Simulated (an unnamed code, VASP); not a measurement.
## Two plane-wave programs on ScAsSe4

```xyz
6
Lattice="0.0000 4.0188 4.0188 4.0188 0.0000 4.0188 4.0188 4.0188 0.0000" Properties=species:S:1:pos:R:3 pbc="T T T"
Sc    0.0000    0.0000    0.0000
As    6.0283    6.0283    6.0283
Se    3.0328    5.0048    5.0048
Se    3.0328    3.0328    3.0328
Se    5.0048    3.0328    5.0048
Se    5.0048    5.0048    3.0328
```

Change from the starting cell: species swapped into the ZrAlCo4 type (F-43m, No. 216).

Alike in both runs: functional PBE; k mesh 3 × 3 × 3; occupations gaussian, width 0.15 eV; no spin polarisation.

The unnamed code relaxed the structure, and its values are those at the end. VASP's run is a single point on that final structure, the one shown.

|  | VASP | unnamed code |
| --- | --- | --- |
| version | VASP 6.6.1 | unnamed code |
| potentials or method | VASP PAW PBE potentials, release 64 (Sc_sv, As, Se) | scalar-relativistic, plane waves, PAW |
| plane-wave cutoff (eV) | 500 | 420 |
| valence electrons in the cell | 40 | 90 |

```csv
,VASP,unnamed code,unnamed code less VASP
gap on the k mesh at the Fermi level (eV),none,none,-
pressure (GPa),-0.2,-0.2,-0.04
rms of the force components (eV/Å),0.004,0.004,-0.0001
```

A gap of «none» marks a metal or a gap that the smearing closes. With one functional, cell and mesh, what is left measures potentials, basis and numerics. VASP's potentials hold 40 valence electrons a cell and the unnamed code's 90, so a difference there can come from the potentials and not from the codes.

The k mesh is coarse, so the values compare programs but aren't converged.

Time and hardware:

|  | unnamed code | VASP |
| --- | --- | --- |
| wall time | 10 s | not given |
| run on | 1 thread | 1 core |
| processor | Intel Xeon 6975P-C (Granite Rapids) | Intel Xeon 8259CL |
| launch command | `dft run input.yaml --threads 1 --pin off --max-ram 2560MiB --backend cpu --events-out ev --progress --plain --runs-dir out` | `mpirun -np 1 vasp_std > vasp.out` |

Each run was timed once on a shared host, so it is rough. The unnamed code's time covers its whole relaxation, of 5 steps. The unnamed code was a development build.
